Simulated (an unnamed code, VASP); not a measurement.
# CoO: VASP beside the unnamed code

```
CELL_PARAMETERS angstrom
-1.50800 1.50800 2.10725
1.50800 -1.50800 2.10725
1.50800 1.50800 -2.10725
ATOMIC_POSITIONS crystal
Co 0.00000 0.00000 0.00000
O 0.50000 0.50000 0.00000
```

Alike in both runs: task single point; functional PBE; k mesh 10 × 10 × 10; occupations fermi-dirac, width 0.05 eV; collinear spin; fixed moment 4 μB.

|  | VASP | unnamed code |
| --- | --- | --- |
| version | VASP 6.6.1 | unnamed code |
| potentials or method | VASP PAW PBE potentials, release 64 (Co, O) | unnamed-code PAW |
| plane-wave cutoff (eV) | 520 | 420 |
| valence electrons in the cell | 15 | 23 |

VASP gave:

- pressure (GPa): 24.3
- traceless stress, the component that is largest in VASP (GPa): 0.54
- net moment per atom (μB): 2.00
- size of the moment on the site where the two differ most (μB): 3.08

Question: Estimate the unnamed code's values.

Answer: Pressure (GPa): 24.6; traceless stress, the component that is largest in VASP (GPa): 0.55; net moment per atom (μB): 2.00; size of the moment on the site where the two differ most (μB): 2.90.

Site moments also hang on the region over which each program counts them. VASP's potentials hold 15 valence electrons a cell and the unnamed code's 23, so a difference there can come from the potentials and not from the codes.

Run times:

- unnamed code: 3.4 s of wall time on 2 threads of an Arm Neoverse V1, started by `dft run input.yaml --threads 2 --pin off --max-ram 5632MiB --backend cpu --events-out ev --progress --plain --runs-dir out`.

Each time is that of a single run on a shared host, so it is rough. A run may also have computed things that aren't shown. The unnamed code was a development build. These times show the scale of the cost.
